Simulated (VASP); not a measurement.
Runs of VASP 6.6.1 on CoW3. The structure is that of space group Pm-3m (No. 221), or close to it. The cells are those of the table. 

```tsv
cell	further INCAR settings	gap on the mesh (eV)	pressure (GPa)
a = 3.858, b = 3.685 Å, 4 atoms	ALGO = Fast; EDIFF = 1e-06; NBANDS = 34	none	16.2
a = 3.858, b = 4.090 Å, 4 atoms	ALGO = Fast; EDIFF = 1e-06; NBANDS = 34	none	(b)
a = 3.858, b = 3.742 Å, 4 atoms	ALGO = Fast; EDIFF = 1e-07; NBANDS = 34	none	(a)
a = 3.858, b = 3.800 Å, 4 atoms	ALGO = Fast; EDIFF = 1e-06; NBANDS = 34	none	5.4
a = 3.858, b = 3.627 Å, 4 atoms	ALGO = Fast; EDIFF = 1e-06; NBANDS = 34	none	22.0
```

Alike in all rows: task single point; level PBEsol; potentials or basis VASP PAW PBE potentials, release 64 (Co, W_sv); no spin polarisation; k mesh 12 × 12 × 12; cutoff (eV) 520; smearing gaussian 0.15 eV.

**Question.** Fill in the values left out.

**Answer.** (a) 10.5; (b) -14.8.

Caveats: the PAW data sets were made with another functional, which shifts forces and pressure a little; spin-orbit coupling is left out, which moves the levels of the heavy elements; the run has no spin polarisation; the cell stands under pressure (at least some runs); the cell stands under tension (at least some runs).

A k mesh can miss the band edges, and the runs leave out spin-orbit coupling on W.

A gap of «none» marks levels without a gap at the run's occupations.

Cost: 5 timed runs behind this (PBEsol single point; inputs of 4 atoms) took 11 to 13 min of wall time each (median 12 min), on one MPI rank of Intel Xeon 8259CL. Launch command: `mpirun -np 1 vasp_std > vasp.out`. The hosts were shared with other jobs.
